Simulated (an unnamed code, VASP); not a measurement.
**SiO2 in VASP and in the unnamed code**

File INCAR:

```
SYSTEM = SiO2
PREC = Accurate ; ENCUT = 600
EDIFF = 1E-6 ; ISMEAR = 0
SIGMA = 0.05 ; LREAL = .False.
LASPH = .True. ; NELM = 120
ALGO = Normal ; ISIF = 2
LWAVE = .False. ; LCHARG = .True.
GGA = PS ; LELF = .True.
LVHAR = .True. ; NBANDS = 34
GGA_COMPAT = .False.
```

File KPOINTS:

```
Automatic mesh
0
Gamma
  6 6 4
  0 0 0
```

Contents of POSCAR:

```
SiO2
1.0
    5.0797170108      0.0000000000      0.0000000000
   -2.5398585054      4.3991639754      0.0000000000
    0.0000000000      0.0000000000      5.5590141059
Si O
3 6
Direct
    0.5000000000      0.0000000000      0.0009368958
    0.5000000000      0.5000000000      0.3331821699
    0.0000000000      0.5000000000      0.6658809344
    0.4206982759      0.2034606671      0.1758479600
    0.2010442987      0.4185160225      0.4890523592
    0.7977387953      0.2049116881      0.8350996808
    0.5793017241      0.7965393329      0.1758479600
    0.7989557013      0.5814839775      0.4890523592
    0.2022612047      0.7950883119      0.8350996808
```

Input for the unnamed code:

```yaml
crystal:
  lattice:
    - [5.0797170108, 0.0, 0.0]
    - [-2.5398585054, 4.3991639754, 0.0]
    - [0.0, 0.0, 5.5590141059]
  atoms:
    - { symbol: Si, position: [0.5, 0.0, 0.0009368958] }
    - { symbol: Si, position: [0.5, 0.5, 0.3331821699] }
    - { symbol: Si, position: [0.0, 0.5, 0.6658809344] }
    - { symbol: O, position: [0.4206982759, 0.2034606671, 0.17584796] }
    - { symbol: O, position: [0.2010442987, 0.4185160225, 0.4890523592] }
    - { symbol: O, position: [0.7977387953, 0.2049116881, 0.8350996808] }
    - { symbol: O, position: [0.5793017241, 0.7965393329, 0.17584796] }
    - { symbol: O, position: [0.7989557013, 0.5814839775, 0.4890523592] }
    - { symbol: O, position: [0.2022612047, 0.7950883119, 0.8350996808] }
basis:
  ecutwfc: 420
kpoints:
  mp_grid: { grid: [6, 6, 4] }
hamiltonian:
  xc: pbesol
scf:
  occupations: { method: gaussian, width: 0.05 }
output:
  forces: true
  stress: true
  eigenvalues: true
```

Change from the starting cell: mode 10 (373.6 1/cm) frozen in, largest displacement +0.075 Å.

Alike in both runs: task single point; functional PBEsol; k mesh 6 × 6 × 4; occupations gaussian, width 0.05 eV; no spin polarisation.

```csv
,VASP,unnamed code
version,VASP 6.6.1,unnamed code
potentials or method,"VASP PAW PBE potentials, release 64 (Si, O)","scalar-relativistic, plane waves, PAW"
plane-wave cutoff (eV),600,420
valence electrons in the cell,48,48
```

The unnamed code gave:

| Item | Value |
| --- | --- |
| gap on the k mesh at the Fermi level (eV) | 5.43 |
| least direct gap on the mesh (eV) | 5.64 |
| pressure (GPa) | -0.1 |
| traceless stress, the component that is largest in VASP (GPa) | -1.15 |
| rms of the force components (eV/Å) | 0.241 |

Q: Estimate VASP's values.

A: gap on the k mesh at the Fermi level (eV): 5.43; least direct gap on the mesh (eV): 5.64; pressure (GPa): 0.2; traceless stress, the component that is largest in VASP (GPa): -1.17; rms of the force components (eV/Å): 0.242.

VASP's potentials were made for PBE, not for PBEsol. Atom by atom the forces differ by 0.002 eV/Å (rms over components). The functional is the same, so the differences come from potentials, cutoffs and numerics.

Cost of the runs:

- unnamed code: 12 s of wall time on 2 threads of an Arm Neoverse V1, started by `dft run input.yaml --threads 2 --pin off --max-ram 5120MiB --backend cpu --events-out ev --progress --plain --runs-dir out`.

Each time is that of a single run on a shared host, so it is rough. A run may also have computed things that aren't shown. The unnamed code was a development build. These times show the scale of the cost.
